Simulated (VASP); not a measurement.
# BaTiO3 (P4mm) in VASP: relaxation of cell and atoms with PBE

Aim: the relaxation of cell and atoms of BaTiO3 with PBE.

Everything below comes from runs of VASP 6.6.1. Logs are shortened: lines on timing, memory, paths and dates and some standing lists are left out, and cuts for length are marked.

**1. The cell of the first run**

The structure is tetragonal, space group P4mm (No. 99). Conventional cell: a = 4.000 Å, b = 4.000 Å, c = 4.018 Å, α = 90.00°, β = 90.00°, γ = 90.00°. Ba (site symmetry 4mm) has 12 O at 2.79 to 2.88 Å and 8 Ti at 3.45 to 3.49 Å within 3.7 Å. Ti (site symmetry 4mm) has 6 O at 1.89 to 2.13 Å within 2.5 Å. O (site symmetry 4mm) has 2 Ti at 1.89 to 2.13 Å within 2.5 Å. Within 2.9 Å of O (site symmetry 2mm) lie 2 Ti at 2.00 Å and 4 Ba at 2.79 to 2.88 Å and 8 O at 2.83 to 2.84 Å.

**2. Relaxation of cell and atoms, PBE**

Input file INCAR:

```
PREC = Accurate ; ENCUT = 600
EDIFF = 1E-7 ; ISMEAR = 0
SIGMA = 0.05 ; LREAL = F
LASPH = T ; NELM = 120
ALGO = Normal ; ISIF = 3
LWAVE = F ; LCHARG = F
GGA = PE ; IBRION = 2
NSW = 80 ; EDIFFG = -0.01
GGA_COMPAT = F ; NELMIN = 4
```

Input file KPOINTS:

```
regular mesh
0
Gamma
  8 8 8
```

Input file POSCAR:

```
BaTiO3
1.0
    3.9998000000      0.0000000000      0.0000000000
    0.0000000000      3.9998000000      0.0000000000
    0.0000000000      0.0000000000      4.0180000000
Ba Ti O
1 1 3
Direct
    0.0000000000      0.0000000000      0.0000000000
    0.5000000000      0.5000000000      0.4900000000
    0.5000000000      0.5000000000      0.0190000000
    0.5000000000      0.0000000000      0.5170000000
    0.0000000000      0.5000000000      0.5170000000
```

Potentials or basis: VASP PAW PBE potentials, release 64 (Ba_sv, Ti_sv, O).

Command:

```bash
$ cat potpaw_PBE.64/Ba_sv/POTCAR potpaw_PBE.64/Ti_sv/POTCAR potpaw_PBE.64/O/POTCAR > POTCAR
$ mpirun -np 1 vasp_std > vasp.out
```

OUTCAR:

```text
PREC = Accurate
   ENCUT = 600
   EDIFF = 1E-7
   ISMEAR = 0
   LREAL = F
   LASPH = T
   NELM = 120
   ISIF = 3
   GGA = PE
   IBRION = 2
   NSW = 80
   EDIFFG = -0.01
   NELMIN = 4

 ion  position               nearest neighbor table
   1  0.000  0.000  0.000-   4 2.79   5 2.79   5 2.79   4 2.79   3 2.83   3 2.83   3 2.83   3 2.83
                             4 2.88   5 2.88   5 2.88   4 2.88   2 3.45   2 3.45   2 3.45   2 3.45
   2  0.500  0.500  0.490-   3 1.89   4 2.00   5 2.00   4 2.00   5 2.00   3 2.13   1 3.45   1 3.45
                             1 3.45   1 3.45   1 3.49   1 3.49   1 3.49   1 3.49
   3  0.500  0.500  0.019-   2 1.89   2 2.13   1 2.83   1 2.83   1 2.83   1 2.83
   4  0.500  0.000  0.517-   2 2.00   2 2.00   1 2.79   1 2.79   1 2.88   1 2.88
   5  0.000  0.500  0.517-   2 2.00   2 2.00   1 2.79   1 2.79   1 2.88   1 2.88

  LATTYP: Found a simple tetragonal cell.
 ALAT       =     3.9998000000
 C/A-ratio  =     1.0045502275

  Lattice vectors:

 A1 = (   3.9998000000,   0.0000000000,   0.0000000000)
 A2 = (   0.0000000000,   3.9998000000,   0.0000000000)
 A3 = (   0.0000000000,   0.0000000000,   4.0180000000)

Analysis of symmetry for initial positions (statically):
=====================================================================
 Subroutine PRICEL returns:
 Original cell was already a primitive cell.

 Routine SETGRP: Setting up the symmetry group for a
 simple tetragonal supercell.

 Subroutine GETGRP returns: Found  8 space group operations
 (whereof  8 operations were pure point group operations)
 out of a pool of 16 trial point group operations.

The static configuration has the point symmetry C_4v.

Analysis of symmetry for dynamics (positions and initial velocities):
=====================================================================
 Subroutine PRICEL returns:
 Original cell was already a primitive cell.

 Routine SETGRP: Setting up the symmetry group for a
 simple tetragonal supercell.

 Subroutine GETGRP returns: Found  8 space group operations
 (whereof  8 operations were pure point group operations)
 out of a pool of 16 trial point group operations.

The dynamic configuration has the point symmetry C_4v.

 Subroutine INISYM returns: Found  8 space group operations
 (whereof  8 operations are pure point group operations),
 and found     1 'primitive' translations

[... 121 lines left out ...]
  volume/ion in A,a.u.               =      12.86        86.76
  Fermi-wavevector in a.u.,A,eV,Ry     =   1.397653  2.641181 26.578078  1.953434
  Thomas-Fermi vector in A             =   2.520888
   LORBIT       =      0    0 simple, 1 ext, 2 COOP (PROOUT), +10 PAW based schemes
   GGA     = PE    functional components
   LHFCALC =     F    Hartree Fock is set to
   AEXX    =    0.0000 exact exchange contribution
   IVDW    =     0    specifies the selected vdW correction
   LEPSILON=     F    determine dielectric tensor
   LRPA    =     F    only Hartree local field effects (RPA)
 conjugate gradient relaxation of ions
 non-spin polarized calculation
 Gauss-broadening in eV      SIGMA  =   0.05
  energy-cutoff  :      600.00
  volume of cell :       64.28
 maximum number of plane-waves:      2176
 NGX is ok and might be reduce to    32

--------------------------------------- Ionic step        1  -------------------------------------------

 number of electron      39.9999999 magnetization

 Free energy of the ion-electron system (eV)
  ---------------------------------------------------
  ext. energy  EPLUGINS =         0.00000000
  ---------------------------------------------------
  free energy    TOTEN  =       -39.98911869 eV

  energy without entropy =      -39.98911869  energy(sigma->0) =      -39.98911869

------------------------ aborting loop because EDIFF is reached ----------------------------------------

  FORCE on cell =-STRESS in cart. coord.  units (eV):
  Direction    XX          YY          ZZ          XY          YZ          ZX
  --------------------------------------------------------------------------------------
  -------------------------------------------------------------------------------------
  Total        1.4998497      1.4998497      1.8703697      0.0000000      0.0000000      0.0000000
  in kB       37.3828014     37.3828014     46.6177755      0.0000000      0.0000000      0.0000000
  external PRESSURE =      40.4611261 kB  Pullay stress =       0.0000000 kB
[... 98 lines left out ...]
  FREE ENERGIE OF THE ION-ELECTRON SYSTEM (eV)
  ---------------------------------------------------
  free  energy   TOTEN  =       -40.0132789870 eV

  energy  without entropy=      -40.0132789870  energy(sigma->0) =      -40.01327899

[... ionic steps 4 to 13 ...]

--------------------------------------- Ionic step       14  -------------------------------------------

 number of electron      39.9999996 magnetization

------------------------ aborting loop because EDIFF is reached ----------------------------------------
[... 73 lines left out ...]
--------------------------------------- Ionic step       16  -------------------------------------------

 number of electron      39.9999995 magnetization

 Free energy of the ion-electron system (eV)
  ---------------------------------------------------
  ext. energy  EPLUGINS =         0.00000000
  ---------------------------------------------------
  free energy    TOTEN  =       -40.04557330 eV

  energy without entropy =      -40.04557330  energy(sigma->0) =      -40.04557330

 E-fermi :   3.9931     XC(G=0): -10.9748

 val. band max:        3.6817633106   @ k =   0.5000   0.5000   0.5000
 cond. band min:       5.4490272447   @ k =   0.0000   0.0000   0.0000
 fundamental gap:      1.7672639341
 Fermi energy:         3.9931062546

 k-point     1 :       0.0000    0.0000    0.0000
  band No.  band energies     occupation
      1     -53.0076      2.00000
      2     -29.3379      2.00000
      3     -29.2009      2.00000
      4     -29.2009      2.00000
      5     -21.5410      2.00000
      6     -13.3174      2.00000
[... 637 lines left out ...]
     23       7.1789      0.00000
     24       8.1671      0.00000

 [... further k-points ...]

------------------------ aborting loop because EDIFF is reached ----------------------------------------

  FORCE on cell =-STRESS in cart. coord.  units (eV):
  Direction    XX          YY          ZZ          XY          YZ          ZX
  --------------------------------------------------------------------------------------
  -------------------------------------------------------------------------------------
  Total        0.0043543      0.0043543      0.0413240      0.0000000      0.0000000      0.0000000
  in kB        0.1035761      0.1035761      0.9829729      0.0000000      0.0000000      0.0000000
  external PRESSURE =       0.3967084 kB  Pullay stress =       0.0000000 kB
[... 20 lines left out ...]
  FREE ENERGIE OF THE ION-ELECTRON SYSTEM (eV)
  ---------------------------------------------------
  free  energy   TOTEN  =       -40.0455732993 eV

  energy  without entropy=      -40.0455732993  energy(sigma->0) =      -40.04557330

 reached required accuracy - stopping structural energy minimisation
```

OSZICAR:

```text
N       E                     dE             d eps       ncg     rms          rms(c)
DAV:   1     0.494877400472E+03    0.49488E+03   -0.23204E+04  3600   0.201E+03
DAV:   2     0.847669091222E+01   -0.48640E+03   -0.47882E+03  4344   0.521E+02
[... 182 lines left out ...]
       N       E                     dE             d eps       ncg     rms          rms(c)
DAV:   1    -0.400455789150E+02   -0.34846E-04   -0.98175E-03  3936   0.109E+00    0.544E-02
DAV:   2    -0.400455957672E+02   -0.16852E-04   -0.70411E-04  3704   0.190E-01    0.367E-02
DAV:   3    -0.400455753704E+02    0.20397E-04   -0.63792E-05  5104   0.691E-02    0.124E-02
DAV:   4    -0.400455732904E+02    0.20799E-05   -0.14686E-05  5120   0.337E-02    0.455E-03
DAV:   5    -0.400455732396E+02    0.50884E-07   -0.18052E-06  4792   0.112E-02    0.229E-03
DAV:   6    -0.400455732993E+02   -0.59781E-07   -0.21288E-07  2976   0.422E-03
  16 F= -.40045573E+02 E0= -.40045573E+02  d E =-.293068E-04
```

CONTCAR:

```text
BaTiO3
   1.00000000000000
     3.9972353827083156    0.0000000000000000    0.0000000000000000
     0.0000000000000000    3.9972353827083156    0.0000000000000000
     0.0000000000000000    0.0000000000000000    4.2155238889599769
  Ba              Ti              O
     1     1     3
Direct
     0.0000000000000000    0.0000000000000000    0.9908827868132707
     0.5000000000000000    0.5000000000000000    0.4722313033669981
     0.5000000000000000    0.5000000000000000    0.0412218045372334
     0.5000000000000000    0.0000000000000000    0.5193320526412523
     0.0000000000000000    0.5000000000000000    0.5193320526412523

  0.00000000E+00  0.00000000E+00  0.00000000E+00
  0.00000000E+00  0.00000000E+00  0.00000000E+00
  0.00000000E+00  0.00000000E+00  0.00000000E+00
  0.00000000E+00  0.00000000E+00  0.00000000E+00
  0.00000000E+00  0.00000000E+00  0.00000000E+00
```

Wall time 26 min (1 thread of Oxide Virtual Turin-like, shared host); peak memory 0.27 GiB.

What came out:

| Property | Result |
| --- | --- |
| Free energy | -40.0456 eV |
| Relaxed volume | 13.47 Å³/atom |
| Relaxed cell | a = 3.997 Å, b = 3.997 Å, c = 4.216 Å, α = 90.00°, β = 90.00°, γ = 90.00° |
| Space group after relaxing (to 0.1 Å) | P4mm (No. 99) |
| Energy gained by relaxing | 11.3 meV/atom |
| Ionic steps | 16 |
| Pressure after relaxing | 0.0 GPa |
| Largest force after relaxing | 0.009 eV/Å |
| Band gap on the k mesh | 1.77 eV (least direct gap 2.33 eV) |

Forces in eV/Å, atoms in the order of the input:
```
Ba   0.000  0.000  0.002
Ti   0.000  0.000 -0.009
O    0.000  0.000 -0.001
O    0.000  0.000  0.004
O    0.000  0.000  0.004
```

The path:
```
step  energy change (eV)  largest force (eV/Å)  pressure (GPa)  volume (Å³)
   1              0.0000                0.2770            4.05        64.28
   2             -0.0134                0.4545           -3.17        67.35
   3             -0.0242                0.3757           -0.43        66.09
   4             -0.0337                0.2259           -0.19        66.20
   5             -0.0400                0.1168            0.41        66.36
   6             -0.0463                0.1176            0.04        66.74
   7             -0.0505                0.1749           -0.44        67.43
   8             -0.0536                0.1315            0.32        67.09
   9             -0.0538                0.1173            0.57        66.98
  10             -0.0557                0.1122           -0.09        67.28
  11             -0.0557                0.1289           -0.19        67.32
  12             -0.0561                0.0850            0.19        67.29
  13             -0.0563                0.0290            0.04        67.31
  14             -0.0564                0.0133            0.01        67.34
  15             -0.0564                0.0146           -0.02        67.36
  16             -0.0565                0.0094            0.04        67.36
```

Final structure:
```xyz
5
Lattice="3.9972 0.0000 0.0000 0.0000 3.9972 0.0000 0.0000 0.0000 4.2155" Properties=species:S:1:pos:R:3 pbc="T T T"
Ba    0.0000    0.0000    4.1771
Ti    1.9986    1.9986    1.9907
O     1.9986    1.9986    0.1738
O     1.9986    0.0000    2.1893
O     0.0000    1.9986    2.1893
```

Levels at points of the mesh, in eV from the valence-band top:
| k point | band 18 | band 19 | band 20 | band 21 | band 22 | band 23 |
| --- | --- | --- | --- | --- | --- | --- |
| (0.00, 0.00, 0.00) | -0.94 | -0.57 | -0.57 | 1.77 | 2.39 | 2.39 |
| (0.50, 0.00, 0.00) | -1.71 | -1.58 | -1.34 | 2.47 | 3.38 | 3.48 |
| (0.50, 0.50, 0.00) | -1.18 | -1.18 | -0.06 | 3.52 | 3.52 | 3.85 |
| (0.00, 0.00, 0.50) | -1.97 | -0.74 | -0.74 | 1.89 | 3.38 | 3.38 |
| (0.50, 0.00, 0.50) | -1.19 | -1.10 | -0.53 | 3.39 | 3.42 | 3.66 |
| (0.50, 0.50, 0.50) | -0.46 | -0.46 | 0.00 | 3.90 | 3.90 | 4.01 |

Caveat: spin-orbit coupling is left out, which moves the levels of the heavy elements.
